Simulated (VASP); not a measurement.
Input of a VASP 6.6.1 run:

INCAR

```
SYSTEM = Ni
ALGO     = Normal         ! electronic algorithm
EDIFF    = 1E-6           ! SCF threshold, eV
ENCUT    = 600            ! plane-wave cutoff, eV
GGA      = PE             ! functional
GGA_COMPAT= .FALSE.      
ISIF     = 2              ! what is computed and relaxed
ISMEAR   = -1             ! smearing method
ISPIN    = 2              ! spin polarisation
LASPH    = .TRUE.         ! aspherical terms in the spheres
LCHARG   = .FALSE.        ! write CHGCAR
LMAXMIX  = 4              ! l up to which the mixer works
LORBIT   = 11             ! projections on sites
LREAL    = .FALSE.        ! projectors in reciprocal space
LWAVE    = .FALSE.        ! write WAVECAR
MAGMOM   = 2              ! initial moments
NBANDS   = 15             ! bands
NELM     = 200            ! most SCF steps
PREC     = Accurate       ! precision mode
SIGMA    = 0.15           ! smearing width, eV
```

Contents of KPOINTS:

```
k-points
0
G
  12 12 12
  0 0 0
```

POSCAR

```
Ni
1.0
    0.0000000000      1.8015000000      1.8015000000
    1.8015000000      0.0000000000      1.8015000000
    1.8015000000      1.8015000000      0.0000000000
Ni
1
Direct
    0.0000000000      0.0000000000      0.0000000000
```

Potentials or basis: VASP PAW PBE potentials, release 64 (Ni).

The run is started by

```bash
$ cat potpaw_PBE.64/Ni/POTCAR > POTCAR
$ mpirun -np 1 vasp_std > vasp.out
```

What does it give for the site moments?

Ni +0.63 μB.

Estimate the pressure.

-10.9 GPa.

Estimate the net moment.

0.62 μB per cell.

Caveat: the cell stands under tension.

Time and hardware: the PBE single point behind this needed 18 s on one MPI rank of Intel Xeon 8481C. The host was shared with other jobs.
